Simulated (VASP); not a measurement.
# BaTe (Fm-3m) in VASP: further runs, part 2 of 2

VASP 6.6.1.

**4. Single point, PBEsol (40.14 Å³/atom)**

This run uses another cell than the first one, of 40.14 Å³/atom.

The input, INCAR:

```
ALGO = Normal
EDIFF = 1E-7
ENCUT = 520
GGA = PS
ISIF = 2
ISMEAR = 0
LASPH = T
LCHARG = T
LELF = T
LREAL = F
LVHAR = T
LWAVE = F
NBANDS = 15
NELM = 80
PREC = Accurate
SIGMA = 0.05
```

The input, KPOINTS:

```
k-points
0
Gamma
  8 8 8
```

The input, POSCAR:

```
BaTe
1.0
    0.0000000000      3.4239777114      3.4239777114
    3.4239777114      0.0000000000      3.4239777114
    3.4239777114      3.4239777114      0.0000000000
Ba Te
1 1
Direct
    0.5000000000      0.5000000000      0.5000000000
    0.0000000000      0.0000000000      0.0000000000
```

Potentials or basis: VASP PAW PBE potentials, release 64 (Ba_sv, Te).

On the command line:

```bash
cat potpaw_PBE.64/Ba_sv/POTCAR potpaw_PBE.64/Te/POTCAR > POTCAR
mpirun -np 1 vasp_std > vasp.out
```

OUTCAR:

```text
EDIFF = 1E-7
   ENCUT = 520
   GGA = PS
   ISIF = 2
   ISMEAR = 0
   LASPH = T
   LREAL = F
   NELM = 80
   PREC = Accurate

 ion  position               nearest neighbor table
   1  0.500  0.500  0.500-   2 3.42   2 3.42   2 3.42   2 3.42   2 3.42   2 3.42
   2  0.000  0.000  0.000-   1 3.42   1 3.42   1 3.42   1 3.42   1 3.42   1 3.42

  LATTYP: Found a face centered cubic cell.
 ALAT       =     6.8479554228

  Lattice vectors:

 A1 = (   0.0000000000,   3.4239777114,   3.4239777114)
 A2 = (   3.4239777114,   0.0000000000,   3.4239777114)
 A3 = (   3.4239777114,   3.4239777114,   0.0000000000)

Analysis of symmetry for initial positions (statically):
=====================================================================
 Subroutine PRICEL returns:
 Original cell was already a primitive cell.

 Routine SETGRP: Setting up the symmetry group for a
 face centered cubic supercell.

 Subroutine GETGRP returns: Found 48 space group operations
 (whereof 48 operations were pure point group operations)
 out of a pool of 48 trial point group operations.

The static configuration has the point symmetry O_h .

Analysis of symmetry for dynamics (positions and initial velocities):
=====================================================================
 Subroutine PRICEL returns:
 Original cell was already a primitive cell.

 Routine SETGRP: Setting up the symmetry group for a
 face centered cubic supercell.

 Subroutine GETGRP returns: Found 48 space group operations
 (whereof 48 operations were pure point group operations)
 out of a pool of 48 trial point group operations.

The dynamic configuration has the point symmetry O_h .

 Subroutine INISYM returns: Found 48 space group operations
 (whereof 48 operations are pure point group operations),
 and found     1 'primitive' translations

----------------------------------------------------------------------------------------

                                     Primitive cell

  volume of cell :      80.2829

  direct lattice vectors                    reciprocal lattice vectors
     0.000000000  3.423977711  3.423977711    -0.146028988  0.146028988  0.146028988
     3.423977711  0.000000000  3.423977711     0.146028988 -0.146028988  0.146028988
     3.423977711  3.423977711  0.000000000     0.146028988  0.146028988 -0.146028988

  length of vectors
     4.842235717  4.842235717  4.842235717     0.252929627  0.252929627  0.252929627

  position of ions in fractional coordinates (direct lattice)
     0.500000000  0.500000000  0.500000000
     0.000000000  0.000000000  0.000000000

  ion indices of the primitive-cell ions
   primitive index   ion index
                 1           1
                 2           2

----------------------------------------------------------------------------------------

 KPOINTS: k-points

Automatic generation of k-mesh.
 Grid dimensions read from file:
 generate k-points for:    8    8    8

 Generating k-lattice:

  Cartesian coordinates                     Fractional coordinates (reciprocal lattice)
    -0.018253623  0.018253623  0.018253623     0.125000000  0.000000000  0.000000000
     0.018253623 -0.018253623  0.018253623     0.000000000  0.125000000  0.000000000
[... 41 lines left out ...]
   number of dos      NEDOS =    301   number of ions     NIONS =      2
   total plane-waves  NPLWV =  46656
   dimension x,y,z NGX =    36 NGY =   36 NGZ =   36
   dimension x,y,z NGXF=    72 NGYF=   72 NGZF=   72
   ions per type =               1   1
   NGX,Y,Z   is equivalent  to a cutoff of  12.36, 12.36, 12.36 a.u.
   NGXF,Y,Z  is equivalent  to a cutoff of  24.72, 24.72, 24.72 a.u.
 SYSTEM =  unknown system
   PREC   = accura    normal or accurate (medium, high low for compatibility)
   ISTART =      0    job   : 0-new  1-cont  2-samecut
   ICHARG =      2    charge: 1-file 2-atom 10-const
   ISPIN  =      1    spin polarized calculation?
   LNONCOLLINEAR =      F non collinear calculations
   LSORBIT =      F    spin-orbit coupling
   LASPH  =      T    aspherical Exc in radial PAW
   ENCUT  =  520.0 eV  38.22 Ry    6.18 a.u.   9.00  9.00  9.00*2*pi/ulx,y,z
   NELM   =     80;   NELMIN=  2; NELMDL= -5     # of ELM steps
   EDIFF  = 0.1E-06   stopping-criterion for ELM
   LREAL  =      F    real-space projection
   EDIFFG = 0.1E-05   stopping-criterion for IOM
   NSW    =      0    number of steps for IOM
   IBRION =     -1    ionic relax: 0-MD 1-quasi-New 2-CG
   NFREE  =      0    steps in history (QN), initial steepest desc. (CG)
   ISIF   =      2    stress and relaxation
   ISYM   =      2    0-nonsym 1-usesym 2-fastsym
   POTIM  = 0.5000    time-step for ionic-motion
   TEBEG  =    0.0;   TEEND  =   0.0 temperature during run
   PSTRESS=    0.0 pullay stress
   NELECT =      16.0000    total number of electrons
   NUPDOWN=      -1.0000    fix difference up-down
   EMIN   =  10.00;   EMAX   =-10.00  energy-range for DOS
   EFERMI =   0.00;   METHOD = LEGACY
   ISMEAR =     0;   SIGMA  =   0.05  broadening in eV -4-tet -1-fermi 0-gaus
   EFERMI_NEDOS =   21; number of points for ismear=-14 and -15
   IALGO  =     38    algorithm
   IMIX   =      4    mixing-type and parameters
     AMIX     =   0.40;   BMIX     =  1.00
     AMIX_MAG =   1.60;   BMIX_MAG =  1.00
  volume/ion in A,a.u.               =      40.14       270.89
  Fermi-wavevector in a.u.,A,eV,Ry     =   0.956255  1.807061 12.441499  0.914424
  Thomas-Fermi vector in A             =   2.085167
   LORBIT       =      0    0 simple, 1 ext, 2 COOP (PROOUT), +10 PAW based schemes
   GGA     = PS    functional components
   LHFCALC =     F    Hartree Fock is set to
   AEXX    =    0.0000 exact exchange contribution
   IVDW    =     0    specifies the selected vdW correction
   LEPSILON=     F    determine dielectric tensor
   LRPA    =     F    only Hartree local field effects (RPA)
 non-spin polarized calculation
 Gauss-broadening in eV      SIGMA  =   0.05
  energy-cutoff  :      520.00
  volume of cell :       80.28
 maximum number of plane-waves:      2200
   NGX = 17   NGY = 17   NGZ = 17

 number of electron      16.0000000 magnetization

 Free energy of the ion-electron system (eV)
  ---------------------------------------------------
  ext. energy  EPLUGINS =         0.00000000
  ---------------------------------------------------
  free energy    TOTEN  =        -9.16784455 eV

  energy without entropy =       -9.16784455  energy(sigma->0) =       -9.16784455

 E-fermi :   2.8048     XC(G=0):  -8.6780

 val. band max:        2.5853615354   @ k =   0.0000   0.0000   0.0000
 cond. band min:       3.8555313018   @ k =   0.5000   0.5000   0.0000
 fundamental gap:      1.2701697664
 Fermi energy:         2.8048225623

 k-point     1 :       0.0000    0.0000    0.0000
  band No.  band energies     occupation
      1     -24.2356      2.00000
      2      -9.3919      2.00000
      3      -9.3919      2.00000
      4      -9.3919      2.00000
      5      -7.1487      2.00000
      6       2.5854      2.00000
      7       2.5854      2.00000
      8       2.5854      2.00000
      9       5.3964      0.00000
     10       5.3964      0.00000
     11       5.3964      0.00000
     12       5.6010      0.00000
     13       6.1159      0.00000
     14       6.1159      0.00000
[... 401 lines left out ...]
      2      -9.8554      2.00000
      3      -9.4999      2.00000
      4      -9.4440      2.00000
      5      -6.4090      2.00000
      6       0.5793      2.00000
      7       1.4484      2.00000
      8       1.4590      2.00000
      9       6.2330      0.00000
     10       6.5330      0.00000
     11       7.9219      0.00000
     12       8.2396      0.00000
     13       8.7908      0.00000
     14       9.6391      0.00000
     15      10.8464      0.00000

 [... further k-points ...]

------------------------ aborting loop because EDIFF is reached ----------------------------------------

  FORCE on cell =-STRESS in cart. coord.  units (eV):
  Direction    XX          YY          ZZ          XY          YZ          ZX
  --------------------------------------------------------------------------------------
  -------------------------------------------------------------------------------------
  Total        0.9366428      0.9366428      0.9366428      0.0000000      0.0000000     -0.0000000
  in kB       18.6922593     18.6922593     18.6922593      0.0000000      0.0000000     -0.0000000
  external PRESSURE =      18.6922593 kB  Pullay stress =       0.0000000 kB

 VOLUME and BASIS-vectors are now :
 -----------------------------------------------------------------------------
  energy-cutoff  :      520.00
  volume of cell :       80.28
      direct lattice vectors                 reciprocal lattice vectors
     0.000000000  3.423977711  3.423977711    -0.146028988  0.146028988  0.146028988
     3.423977711  0.000000000  3.423977711     0.146028988 -0.146028988  0.146028988
     3.423977711  3.423977711  0.000000000     0.146028988  0.146028988 -0.146028988

 POSITION                                       TOTAL-FORCE (eV/Angst)
 -----------------------------------------------------------------------------------
      3.42398      3.42398      3.42398         0.000000     -0.000000     -0.000000
      0.00000      0.00000      0.00000        -0.000000      0.000000      0.000000
 -----------------------------------------------------------------------------------
    total drift:                                0.000000      0.000000      0.000000

  FREE ENERGIE OF THE ION-ELECTRON SYSTEM (eV)
  ---------------------------------------------------
  free  energy   TOTEN  =        -9.1678445516 eV

  energy  without entropy=       -9.1678445516  energy(sigma->0) =       -9.16784455
```

OSZICAR:

```text
N       E                     dE             d eps       ncg     rms          rms(c)
DAV:   1     0.816231720050E+02    0.81623E+02   -0.61259E+03   870   0.858E+02
DAV:   2    -0.411394824528E+01   -0.85737E+02   -0.78006E+02  1212   0.164E+02
DAV:   3    -0.913230131307E+01   -0.50184E+01   -0.49805E+01  1242   0.420E+01
DAV:   4    -0.927755686074E+01   -0.14526E+00   -0.14524E+00  1191   0.591E+00
DAV:   5    -0.927870149579E+01   -0.11446E-02   -0.11446E-02  1182   0.526E-01    0.401E+00
DAV:   6    -0.917567790198E+01    0.10302E+00   -0.10107E-01  1031   0.164E+00    0.261E+00
DAV:   7    -0.916625448931E+01    0.94234E-02   -0.83163E-02  1073   0.155E+00    0.740E-01
DAV:   8    -0.916759072269E+01   -0.13362E-02   -0.10134E-02   968   0.583E-01    0.183E-01
DAV:   9    -0.916779630030E+01   -0.20558E-03   -0.54300E-04  1101   0.156E-01    0.492E-02
DAV:  10    -0.916783647184E+01   -0.40172E-04   -0.96066E-05  1080   0.637E-02    0.147E-02
DAV:  11    -0.916784670677E+01   -0.10235E-04   -0.30416E-05  1094   0.307E-02    0.175E-02
DAV:  12    -0.916784430128E+01    0.24055E-05   -0.82811E-06  1024   0.154E-02    0.840E-03
DAV:  13    -0.916784453576E+01   -0.23448E-06   -0.42555E-07  1094   0.422E-03    0.869E-04
DAV:  14    -0.916784455164E+01   -0.15876E-07   -0.12363E-08   666   0.714E-04
   1 F= -.91678446E+01 E0= -.91678446E+01  d E =-.710314E-12
```

Wall time 71 s (1 thread of Oxide Virtual Turin-like, shared host); peak memory 0.18 GiB.

Results:

* Free energy: -9.1678 eV
* Pressure: 1.9 GPa
* Band gap on the k mesh: 1.27 eV (least direct gap 1.66 eV)

Caveat: the PAW data sets were made with another functional, which shifts forces and pressure a little; spin-orbit coupling is left out, which moves the levels of the heavy elements.

**5. Single point, PBEsol (40.98 Å³/atom)**

This run uses another cell than the first one, of 40.98 Å³/atom.

The input, INCAR:

```
PREC = Accurate ; ENCUT = 520
EDIFF = 1E-7 ; ISMEAR = 0
SIGMA = 0.05 ; LREAL = F
LASPH = T ; NELM = 60
ALGO = Normal ; ISIF = 2
LWAVE = F ; LCHARG = F
GGA = PS ; NBANDS = 15
```

The input, KPOINTS:

```
regular mesh
0
Gamma
  8 8 8
```

The input, POSCAR:

```
BaTe
1.0
    0.0000000000      3.4475920970      3.4475920970
    3.4475920970      0.0000000000      3.4475920970
    3.4475920970      3.4475920970      0.0000000000
Ba Te
1 1
Direct
    0.5000000000      0.5000000000      0.5000000000
    0.0000000000      0.0000000000      0.0000000000
```

On the command line:

```bash
cat potpaw_PBE.64/Ba_sv/POTCAR potpaw_PBE.64/Te/POTCAR > POTCAR
mpirun -np 1 vasp_std > vasp.out
```

Run time: 64 s. Hardware: 1 thread of Oxide Virtual Turin-like, shared host; peak memory 0.19 GiB.

The run converged. Its results:

```yaml
Free_energy: -9.1832 eV
Pressure: 1.1 GPa
Band_gap_on_the_k_mesh: 1.32 eV (least direct gap 1.71 eV)
```

Levels at points of the mesh, in eV from the valence-band top:
| k point | band 5 | band 6 | band 7 | band 8 | band 9 | band 10 | band 11 | band 12 |
| --- | --- | --- | --- | --- | --- | --- | --- | --- |
| (0.00, 0.00, 0.00) | -9.68 | 0.00 | 0.00 | 0.00 | 2.83 | 2.83 | 2.83 | 2.93 |
| (0.50, 0.00, 0.00) | -8.79 | -2.41 | -1.24 | -1.24 | 4.14 | 4.80 | 4.94 | 4.94 |
| (0.50, 0.50, 0.00) | -9.46 | -1.17 | -0.39 | -0.39 | 1.32 | 4.49 | 4.73 | 5.77 |

Caveat: the PAW data sets were made with another functional, which shifts forces and pressure a little; spin-orbit coupling is left out, which moves the levels of the heavy elements. A k mesh can miss the band edges.

**6. Summary**

| cell | gap on the mesh (eV) | pressure (GPa) |
| --- | --- | --- |
| a = 4.838 Å, angles 60.0°, 2 atoms | 1.26 | 2.0 |
| a = 4.855 Å, angles 60.0°, 2 atoms | 1.29 | 1.6 |
| a = 4.842 Å, angles 60.0°, 2 atoms | 1.27 | 1.9 |
| a = 4.876 Å, angles 60.0°, 2 atoms | 1.32 | 1.1 |

Alike in all rows: task single point; level PBEsol; potentials or basis VASP PAW PBE potentials, release 64 (Ba_sv, Te); no spin polarisation; k mesh 8 × 8 × 8; cutoff (eV) 520; smearing gaussian 0.05 eV.

Caveats: the PAW data sets were made with another functional, which shifts forces and pressure a little; spin-orbit coupling is left out, which moves the levels of the heavy elements.

Absolute energies hang on the potentials; compare differences alone.
